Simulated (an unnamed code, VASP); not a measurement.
**One calculation of SiO2, two programs**

The input INCAR:

```
SYSTEM = SiO2
  ALGO = Normal
  EDIFF = 1E-7
  ENCUT = 520
  GGA = PE
  ISIF = 2
  ISMEAR = -1
  KPAR = 4
  LASPH = .TRUE.
  LCHARG = .FALSE.
  LREAL = .FALSE.
  LWAVE = .FALSE.
  NBANDS = 44
  NELM = 100
  PREC = Accurate
  SIGMA = 0.05
```

KPOINTS

```
k-points
0
G
  7 7 7
  0 0 0
```

Contents of POSCAR:

```
SiO2
1.0
    0.0000000000      4.7162571100      7.3627753715
    2.3595806657      0.0000000000      7.3627753715
    2.3595806657      4.7162571100      0.0000000000
Si O
4 8
Direct
    0.9254750000      0.9489800000      0.5690880000
    0.6886200000      0.6824660000      0.3051610000
    0.3220670000      0.3115050000      0.6805030000
    0.5557400000      0.5703690000      0.9411900000
    0.0592750000      0.4450990000      0.0693760000
    0.4426290000      0.0545600000      0.4285960000
    0.8049930000      0.1858370000      0.8216610000
    0.1731630000      0.8168420000      0.1927490000
    0.1142410000      0.6360090000      0.6362250000
    0.6257380000      0.6197140000      0.6321650000
    0.6325690000      0.6185900000      0.1227050000
    0.6330260000      0.1180910000      0.6242940000
```

input.yaml

```yaml
crystal:
  lattice:
    - [0.0, 4.71625711, 7.3627753715]
    - [2.3595806657, 0.0, 7.3627753715]
    - [2.3595806657, 4.71625711, 0.0]
  atoms:
    - { symbol: Si, position: [0.925475, 0.94898, 0.569088] }
    - { symbol: Si, position: [0.68862, 0.682466, 0.305161] }
    - { symbol: Si, position: [0.322067, 0.311505, 0.680503] }
    - { symbol: Si, position: [0.55574, 0.570369, 0.94119] }
    - { symbol: O, position: [0.059275, 0.445099, 0.069376] }
    - { symbol: O, position: [0.442629, 0.05456, 0.428596] }
    - { symbol: O, position: [0.804993, 0.185837, 0.821661] }
    - { symbol: O, position: [0.173163, 0.816842, 0.192749] }
    - { symbol: O, position: [0.114241, 0.636009, 0.636225] }
    - { symbol: O, position: [0.625738, 0.619714, 0.632165] }
    - { symbol: O, position: [0.632569, 0.61859, 0.122705] }
    - { symbol: O, position: [0.633026, 0.118091, 0.624294] }
hamiltonian:
  xc: pbe
  pseudopotentials: { kind: paw }
kpoints:
  mp_grid: { grid: [7, 7, 7] }
scf:
  occupations: { method: fermi_dirac, width: 0.05 }
output:
  forces: true
  stress: true
  eigenvalues: true
  write_density: true
  write_potential: true
  elf: true
  volumetric_format: npy
```

Change from the starting cell: atoms moved at random, drawn with an rms of 0.05 Å.

Alike in both runs: task single point; functional PBE; k mesh 7 × 7 × 7; occupations fermi-dirac, width 0.05 eV; no spin polarisation.

|  | VASP | unnamed code |
| --- | --- | --- |
| version | VASP 6.6.1 | unnamed code |
| potentials or method | VASP PAW PBE potentials, release 64 (Si, O) | unnamed-code PAW |
| plane-wave cutoff (eV) | 520 | 420 |
| valence electrons in the cell | 64 | 64 |

|  | VASP | unnamed code | unnamed code less VASP |
| --- | --- | --- | --- |
| gap on the k mesh at the Fermi level (eV) | 5.58 | 5.58 | -0.002 |
| least direct gap on the mesh (eV) | 5.58 | 5.58 | -0.002 |
| pressure (GPa) | 5.6 | 5.5 | -0.10 |
| traceless stress, the component that is largest in VASP (GPa) | 3.13 | 3.13 | 0.000 |
| rms of the force components (eV/Å) | 1.472 | 1.459 | -0.0128 |

Atom by atom the forces differ by 0.023 eV/Å (rms over components). With one functional, cell and mesh, what is left measures potentials, basis and numerics.

Noted on the unnamed code's run: odd divisions of the mesh miss points on the zone boundary, where band edges often lie, so the gap on the mesh can be too wide.

How long it took:

|  | VASP | unnamed code |
| --- | --- | --- |
| wall time | not given | 45 s |
| run on | 4 cores (one MPI rank each) | 4 threads |
| processor | virtual AMD Turin | Arm Neoverse V1 |
| launch command | `mpirun -np 4 vasp_std > vasp.out` | `dft run input.yaml --threads 4 --pin off --max-ram 11264MiB --backend cpu --events-out ev --progress --plain --runs-dir out` |

Each run was timed once on a shared host, so it is rough. A run may also have computed things that aren't shown. The unnamed code was a development build. These times show the scale of the cost.
